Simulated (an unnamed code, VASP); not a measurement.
**One calculation of LiBe, two programs**

Contents of INCAR:

```
SYSTEM = LiBe
PREC     = Accurate       ! precision mode
ENCUT    = 600            ! plane-wave cutoff, eV
EDIFF    = 1E-7           ! SCF threshold, eV
ISMEAR   = 0              ! smearing method
SIGMA    = 0.1            ! smearing width, eV
LREAL    = .FALSE.        ! projectors in reciprocal space
LASPH    = .TRUE.         ! aspherical terms in the spheres
NELM     = 60             ! most SCF steps
ALGO     = Normal         ! electronic algorithm
ISIF     = 3              ! what is computed and relaxed
LWAVE    = .FALSE.        ! write WAVECAR
LCHARG   = .FALSE.        ! write CHGCAR
GGA      = PE             ! functional
IBRION   = 2              ! ionic algorithm
NSW      = 90             ! ionic steps
EDIFFG   = -0.04          ! ionic threshold
```

Contents of KPOINTS:

```
regular mesh
0
G
  6 6 6
  0 0 0
```

POSCAR

```
LiBe
1.0
    0.0000000000      2.2851105300      2.2851105300
    2.2851105300      0.0000000000      2.2851105300
    2.2851105300      2.2851105300      0.0000000000
Li Be
1 1
Direct
    0.7500000000      0.7500000000      0.7500000000
    0.0000000000      0.0000000000      0.0000000000
```

Input for the unnamed code:

```yaml
crystal:
  lattice:
    - [0.0, 2.28511053, 2.28511053]
    - [2.28511053, 0.0, 2.28511053]
    - [2.28511053, 2.28511053, 0.0]
  atoms:
    - { symbol: Li, position: [0.75, 0.75, 0.75] }
    - { symbol: Be, position: [0.0, 0.0, 0.0] }
basis:
  ecutwfc: 420
kpoints:
  mp_grid: { grid: [6, 6, 6] }
hamiltonian:
  xc: pbe
scf:
  occupations: { method: gaussian, width: 0.1 }
  lower_state_search: "off"
output:
  forces: true
  stress: true
  eigenvalues: true
relax:
  adjacent_minimum: "off"
  f_tol: 0.04
  max_steps: 70
  cell: { stress_tol: 0.4 }
```

Alike in both runs: task relaxation of cell and atoms; functional PBE; k mesh 6 × 6 × 6; occupations gaussian, width 0.1 eV; no spin polarisation.

|  | VASP | unnamed code |
| --- | --- | --- |
| version | VASP 6.6.1 | unnamed code |
| potentials or method | VASP PAW PBE potentials, release 64 (Li_sv, Be), cutoff 600 eV | scalar-relativistic, plane waves, PAW |
| valence electrons in the cell | 5 | 5 |

```tsv
	VASP	unnamed code	unnamed code less VASP
gap on the k mesh at the Fermi level, each at its own relaxed structure (eV)	none	none	-
relaxed volume (Å³/atom)	19.67	20.64	+0.974
relaxed length of the cell vector where the two differ most in proportion (Å)	3.817	3.879	+0.0620
```

A gap of «none» marks a metal or a gap that the smearing closes.

The k mesh is coarse, so the values compare programs but aren't converged. Noted on VASP's run: the cutoff is under 1.25 times that of the potentials, so the pressure is a little rough; the volume moved by over 15 %.

Cost of the runs:

- unnamed code: 4.2 s of wall time on 1 thread of an Arm Neoverse V1, started by `dft run input.yaml --threads 1 --pin off --max-ram 2048MiB --backend cpu --events-out ev --progress --plain --runs-dir out`.

Each time is that of a single run on a shared host, so it is rough. The unnamed code's time covers its whole relaxation, of 7 steps. The unnamed code was a development build. These times show the scale of the cost.
